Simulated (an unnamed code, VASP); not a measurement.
ZrC: VASP beside the unnamed code

Contents of INCAR:

```
SYSTEM = ZrC
ALGO = Normal
EDIFF = 1E-7
ENCUT = 520
GGA = PE
ISIF = 2
ISMEAR = 0
LASPH = .True.
LCHARG = .False.
LREAL = .False.
LWAVE = .False.
NBANDS = 24
NELM = 100
PREC = Accurate
SIGMA = 0.1
```

KPOINTS

```
k-points
0
Gamma
  12 12 8
  0 0 0
```

The input POSCAR:

```
ZrC
1.0
    3.5019366540      0.0000000000      0.0000000000
   -1.7509683270      3.1805612086      0.0000000000
    0.0000000000      0.0000000000      5.3598816996
Zr C
2 2
Direct
    0.3262743079      0.6525486259      0.2338275630
    0.6737256921      0.3474513741      0.7338275630
   -0.0561111645     -0.1122223291      0.0161724370
    0.0561111645      0.1122223291      0.5161724370
```

Input for the unnamed code:

```yaml
crystal:
  lattice:
    - [3.501936654, 0.0, 0.0]
    - [-1.750968327, 3.1805612086, 0.0]
    - [0.0, 0.0, 5.3598816996]
  atoms:
    - { symbol: Zr, position: [0.3262743079, 0.6525486259, 0.233827563] }
    - { symbol: Zr, position: [0.6737256921, 0.3474513741, 0.733827563] }
    - { symbol: C, position: [-0.0561111645, -0.1122223291, 0.016172437] }
    - { symbol: C, position: [0.0561111645, 0.1122223291, 0.516172437] }
basis:
  ecutwfc: 420
kpoints:
  mp_grid: { grid: [12, 12, 8] }
hamiltonian:
  xc: pbe
scf:
  occupations: { method: gaussian, width: 0.1 }
output:
  forces: true
  stress: true
  eigenvalues: true
```

Alike in both runs: task single point; functional PBE; k mesh 12 × 12 × 8; occupations gaussian, width 0.1 eV; no spin polarisation.

|  | VASP | unnamed code |
| --- | --- | --- |
| version | VASP 6.6.1 | unnamed code |
| potentials or method | VASP PAW PBE potentials, release 64 (Zr_sv, C) | scalar-relativistic, plane waves, PAW |
| plane-wave cutoff (eV) | 520 | 420 |
| valence electrons in the cell | 32 | 32 |

|  | VASP | unnamed code | unnamed code less VASP |
| --- | --- | --- | --- |
| gap on the k mesh at the Fermi level (eV) | none | none | - |
| pressure (GPa) | -12.9 | -13.1 | -0.16 |
| traceless stress, the component that is largest in VASP (GPa) | -12.90 | -12.87 | +0.030 |
| rms of the force components (eV/Å) | 0.765 | 0.759 | -0.0050 |

Atom by atom the forces differ by 0.005 eV/Å (rms over components). A gap of «none» marks a metal or a gap that the smearing closes.
